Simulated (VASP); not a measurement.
Crystal: TlBr.

```xyz
2
Lattice="3.9949 0.0000 0.0000 0.0000 3.9949 0.0000 0.0000 0.0000 3.9949" Properties=species:S:1:pos:R:3 pbc="T T T"
Tl    0.0000    0.0000    0.0000
Br    1.9975    1.9975    1.9975
```

Base run:

| Item | Value |
| --- | --- |
| Program | VASP 6.6.1 |
| Functional | LDA |
| Potentials or basis | VASP PAW LDA potentials, release 64 (Tl_d, Br) |
| Cutoff | 500 eV |
| k mesh | 4 × 4 × 4 |
| Occupations | gaussian, width 0.01 eV |
| Spin | no spin polarisation |

Its results: band gap on the k mesh 1.67 eV; pressure -2.8 GPa.

The run is repeated on the same cell with these changes: k mesh from 4 × 4 × 4 to 2 × 2 × 2. What comes out?

Band gap on the k mesh 1.50 eV; pressure 0.6 GPa.

Caveats: some runs use coarse meshes; spin-orbit coupling is left out, which moves the levels of the heavy elements.

A k mesh can miss the band edges.

Of two timed runs behind this (LDA single point; inputs of 2 atoms), the shorter took 5.1 s of wall time and the longer 8.1 s, on one MPI rank of Intel Xeon Platinum 8488C (Sapphire Rapids). The hosts were shared with other jobs, which can slow a run.
